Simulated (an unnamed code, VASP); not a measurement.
One calculation of Mo, two programs

```
Mo
1.0
    -1.55656    1.55656    1.55656
     1.55656   -1.55656    1.55656
     1.55656    1.55656   -1.55656
Mo
1
Cartesian
  0.0000 0.0000 0.0000
```

Alike in both runs: task single point; functional LDA; k mesh 14 × 14 × 14; occupations gaussian, width 0.01 eV; no spin polarisation.

|  | VASP | unnamed code |
| --- | --- | --- |
| version | VASP 6.6.1 | unnamed code |
| potentials or method | VASP PAW LDA potentials, release 64 (Mo_sv), cutoff 520 eV | plane waves (420 eV) with PAW, scalar-relativistic |
| valence electrons in the cell | 14 | 14 |

The unnamed code gave:

* pressure (GPa): 0.1

Problem. Estimate VASP's values.

Solution. Pressure (GPa): 1.3.

LDA's correlation is that of Perdew and Zunger in VASP and of Perdew and Wang (1992) in the unnamed code.

How long it took:

- unnamed code: 0.71 s of wall time on 2 threads of an Arm Neoverse V1, started by `dft run input.yaml --threads 2 --pin off --max-ram 5120MiB --backend cpu --events-out ev --progress --plain --runs-dir out`.

Each time is that of a single run on a shared host, so it is rough. A run may also have computed things that aren't shown. The unnamed code was a development build.
